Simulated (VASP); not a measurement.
Be2ZnTe5: single point with PBE

Be2ZnTe5:

```
Be Zn Te
1.0
    -3.78782    3.78782    3.29208
     3.78782   -3.78782    3.29208
     3.78782    3.78782   -3.29208
Be Zn Te
2 1 5
Direct
  0.50000 0.00000 0.50000
  0.00000 0.50000 0.50000
  0.00000 0.00000 0.00000
  0.50000 0.50000 0.50000
  0.00000 0.00000 0.50000
  0.50000 0.00000 0.00000
  0.00000 0.50000 0.00000
  0.50000 0.50000 0.00000
```

The cell was generated, and may not be a known phase.

```yaml
Program: VASP 6.6.1
Task: single point
Functional: PBE
Potentials_or_basis: VASP PAW PBE potentials, release 64 (Be, Zn, Te)
Cutoff: 600 eV
k_mesh: 3 × 3 × 3
Occupations: gaussian, width 0.2 eV
Spin: no spin polarisation
```

| Item | Value |
| --- | --- |
| Pressure | 0.0 GPa |
| Band gap on the k mesh | zero (bands 23 and 24 overlap by 0.74 eV) |

Stress tensor (GPa, compression positive):
```
 0.00  0.00  0.00
 0.00  0.00  0.00
 0.00  0.00 -0.11
```

Levels at points of the mesh, in eV from the Fermi level:
```
           k point  band 21  band 22  band 23  band 24  band 25  band 26
(0.00, 0.00, 0.00)    -1.35     0.33     0.51     0.90     2.31     2.65
```

Wall time 45 s on 1 thread of Intel(R) Xeon(R) Processor (Emerald Rapids) (shared host), peak memory 0.36 GiB.

Caveat: the k points lie up to 0.42 Å⁻¹ apart, too coarse for converged energies and pressures of a metal; semilocal functionals underestimate gaps, and a narrow one can read as zero; spin-orbit coupling is left out, which moves the levels of the heavy elements.
